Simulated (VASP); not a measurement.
The system is PbSe2.

```
Pb Se
1.0
     2.01505    1.16339    5.71372
    -2.01505    1.16339    5.71372
     0.00000   -2.32678    5.71372
Pb Se
1 2
Direct
  0.00000 0.00000 0.00000
  0.23628 0.23628 0.23628
  0.76372 0.76372 0.76372
```

Base run:

- Program: VASP 6.6.1
- Functional: PBE
- Potentials or basis: VASP PAW PBE potentials, release 64 (Pb_d, Se)
- Cutoff: 500 eV
- k mesh: 6 × 6 × 6
- Occupations: fermi-dirac, width 0.02 eV
- Spin: no spin polarisation

Its results: band gap on the k mesh zero (bands 13 and 14 overlap by 0.63 eV); pressure 2.6 GPa; largest force 0.322 eV/Å.

Problem. The run is repeated on the same cell with these changes: dispersion from none to D4. What comes out?

Solution. Band gap on the k mesh zero (bands 13 and 14 overlap by 0.63 eV); pressure 0.2 GPa; largest force 0.325 eV/Å.

Dispersion adds attraction, which lowers the pressure at fixed volume and, as a term added to the energy, leaves the levels alone.

Caveats: semilocal functionals underestimate gaps, and a narrow one can read as zero; spin-orbit coupling is left out, which moves the levels of the heavy elements.

Wall-clock times with 3 atoms in the input: PBE single point, 76 s on one MPI rank of Intel Xeon 8481C; PBE+D4 single point, 82 s on one MPI rank of Intel Xeon (Emerald Rapids). Launch command: `mpirun -np 1 vasp_std > vasp.out`. The times give a sense of scale, and aren't a controlled comparison. The hosts were shared, so the times are rough.
